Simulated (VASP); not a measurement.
## AgAt: single point with PBE

Crystal: AgAt.

```
Ag At
1.0
     0.00000    3.58529    3.58529
     3.58529    0.00000    3.58529
     3.58529    3.58529    0.00000
Ag At
1 1
Direct
  0.00000 0.00000 0.00000
  0.75000 0.75000 0.75000
```

```json
{
  "Program": "VASP 6.6.1",
  "Task": "single point",
  "Functional": "PBE",
  "Potentials or basis": "VASP PAW PBE potentials, release 64 (Ag, At)",
  "Cutoff": "520 eV",
  "k mesh": "6 × 6 × 6",
  "Occupations": "gaussian, width 0.05 eV",
  "Spin": "no spin polarisation",
  "Dipole correction": "no",
  "Further INCAR settings": "ALGO = Normal; EDIFF = 1e-07; NBANDS = 16"
}
```

```
Pressure               : -2.5 GPa
Band gap on the k mesh : 0.66 eV
```

Levels at points of the mesh, in eV from the valence-band top:
| k point | band 5 | band 6 | band 7 | band 8 | band 9 | band 10 | band 11 | band 12 | band 13 | band 14 |
| --- | --- | --- | --- | --- | --- | --- | --- | --- | --- | --- |
| (0.00, 0.00, 0.00) | -2.52 | -2.52 | 0.00 | 0.00 | 0.00 | 0.66 | 5.79 | 5.79 | 5.79 | 7.81 |
| (0.50, 0.00, 0.00) | -2.51 | -2.51 | -2.48 | -0.46 | -0.46 | 2.32 | 6.19 | 6.19 | 6.61 | 8.44 |
| (0.50, 0.50, 0.00) | -2.49 | -2.49 | -2.09 | -1.17 | -1.17 | 3.53 | 3.77 | 7.74 | 8.54 | 8.54 |

Wall time 32 s on 1 thread of Intel(R) Xeon(R) Platinum 8488C (Sapphire Rapids), on a shared host, peak memory 0.24 GiB.

Caveat: spin-orbit coupling is left out, which moves the levels of the heavy elements.
